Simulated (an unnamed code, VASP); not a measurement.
# One calculation of P, two programs

```xyz
9
Lattice="3.9711 2.2927 3.0202 -3.9711 2.2927 3.0202 0.0000 -4.5854 3.0202" Properties=species:S:1:pos:R:3 pbc="T T T"
P    -0.3029    1.7635    5.8024
P    -1.3758   -1.1441    5.8024
P     1.6787   -0.6194    5.8024
P     1.6787    0.6194    3.2583
P    -0.3029   -1.7635    3.2583
P    -1.3758    1.1441    3.2583
P    -2.9455    0.0000    4.5303
P     1.4727   -2.5509    4.5303
P     1.4727    2.5509    4.5303
```

Alike in both runs: task relaxation of cell and atoms; functional PBE; k mesh 6 × 6 × 6; occupations gaussian, width 0.1 eV; no spin polarisation.

|  | VASP | unnamed code |
| --- | --- | --- |
| version | VASP 6.6.1 | unnamed code |
| potentials or method | VASP PAW PBE potentials, release 64 (P) | scalar-relativistic, plane waves, PAW |
| plane-wave cutoff (eV) | 600 | 420 |
| valence electrons in the cell | 45 | 45 |

VASP gave:

```
gap on the k mesh at the Fermi level, each at its own relaxed structure (eV)  : none
relaxed volume (Å³/atom)                                                      : 18.20
relaxed length of the cell vector where the two differ most in proportion (Å) : 5.477
```

Q: Which values does the unnamed code return?

A: gap on the k mesh at the Fermi level, each at its own relaxed structure (eV): none; relaxed volume (Å³/atom): 18.23; relaxed length of the cell vector where the two differ most in proportion (Å): 5.479.

A gap of «none» marks a metal or a gap that the smearing closes.

Cost of the runs:

|  | VASP | unnamed code |
| --- | --- | --- |
| wall time | not given | 125 s |
| run on | 1 core | 1 thread |
| processor | AMD EPYC 9R45 (Zen 5) | Arm Neoverse V2 |
| launch command | `mpirun -np 1 vasp_std > vasp.out` | `dft run input.yaml --threads 1 --pin off --max-ram 2560MiB --backend cpu --events-out ev --progress --plain --runs-dir out` |

Each run was timed once on a host shared with other jobs, which can slow it. The unnamed code's time covers its whole relaxation, of 7 steps. The unnamed code was a development build.
